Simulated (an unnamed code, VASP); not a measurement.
## Two plane-wave programs on ZnS

```
CELL_PARAMETERS angstrom
3.84924 0.00000 0.00000
-1.92462 3.33354 0.00000
0.00000 0.00000 28.28603
ATOMIC_POSITIONS crystal
Zn 0.00000 0.00000 0.00000
Zn 0.33333 0.66667 0.11111
Zn 0.66667 0.33333 0.22222
Zn 0.00000 0.00000 0.33333
Zn 0.33333 0.66667 0.44444
Zn 0.66667 0.33333 0.55556
Zn 0.00000 0.00000 0.66667
Zn 0.33333 0.66667 0.77778
Zn 0.66667 0.33333 0.88889
S 0.00000 0.00000 0.08333
S 0.33333 0.66667 0.19444
S 0.66667 0.33333 0.30556
S 0.00000 0.00000 0.41667
S 0.33333 0.66667 0.52778
S 0.66667 0.33333 0.63889
S 0.00000 0.00000 0.75000
S 0.33333 0.66667 0.86111
S 0.66667 0.33333 0.97222
```

Alike in both runs: task single point; functional PBE; dispersion D3(BJ); k mesh 9 × 9 × 1; occupations gaussian, width 0.03 eV; no spin polarisation.

```csv
,VASP,unnamed code
version,VASP 6.6.1,unnamed code
potentials or method,"VASP PAW PBE potentials, release 64 (Zn, S)","scalar-relativistic, plane waves, PAW"
plane-wave cutoff (eV),400,420
valence electrons in the cell,162,162
```

```csv
,VASP,unnamed code,unnamed code less VASP
gap on the k mesh at the Fermi level (eV),2.02,2.01,-0.007
least direct gap on the mesh (eV),2.02,2.01,-0.007
```

Cost of the runs:

|  | VASP | unnamed code |
| --- | --- | --- |
| wall time | not given | 9.8 s |
| run on | 1 core | 4 threads |
| processor | virtual AMD Turin | AMD EPYC 9R14 (Zen 4) |
| launch command | `mpirun -np 1 vasp_std > vasp.out` | `dft run input.yaml --threads 4 --pin off --max-ram 10240MiB --backend cpu --events-out ev --progress --plain --runs-dir out` |

Each time is that of a single run on a host shared with other jobs, which can slow it. A run may also have computed things that aren't shown. The unnamed code was a development build.
